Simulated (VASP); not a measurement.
The system is Zr3Si.

```
Zr Si
1.0
     0.00000    3.22617    3.22617
     3.22617    0.00000    3.22617
     3.22617    3.22617    0.00000
Zr Si
3 1
Direct
  0.50000 0.50000 0.50000
  0.75000 0.75000 0.75000
  0.25000 0.25000 0.25000
  0.00000 0.00000 0.00000
```

The cell was generated, and may not be a known phase.

* Program: VASP 6.6.1
* Task: relaxation of cell and atoms
* Functional: PBE
* Potentials or basis: VASP PAW PBE potentials, release 64 (Zr_sv, Si)
* Cutoff: 500 eV
* k mesh: 6 × 6 × 6
* Occupations: gaussian, width 0.1 eV
* Spin: no spin polarisation

At the start: pressure 26.1 GPa; volume 16.79 Å³/atom.

Q: Where does the relaxation end?

A: Over 4 steps the energy falls by 219.5 meV/atom and the volume is 19.91 Å³/atom (+18.6 %); space group Fm-3m (No. 225, to 0.1 Å) before and after.

The path:
```
step  energy change (eV)  largest force (eV/Å)  pressure (GPa)  volume (Å³)
   1              0.0000                0.0000           26.08        67.16
   2              0.1049                0.0000          -15.04        97.38
   3             -0.8770                0.0000           -0.72        80.09
   4             -0.8782                0.0000           -0.13        79.65
```

Final structure:
```
Zr Si
1.0
     0.00000    3.41493    3.41493
     3.41493    0.00000    3.41493
     3.41493    3.41493    0.00000
Zr Si
3 1
Direct
  0.50000 0.50000 0.50000
  0.75000 0.75000 0.75000
  0.25000 0.25000 0.25000
  0.00000 0.00000 0.00000
```

Caveat: the volume moved by over 15 % at a fixed basis, so the end points are rough.

Timing: the PBE cell relaxation behind this (4 atoms in its input) took 3.6 min on one MPI rank of Intel Xeon 8259CL. Launch command: `mpirun -np 1 vasp_std > vasp.out`. The host was shared with other jobs, which can slow a run.
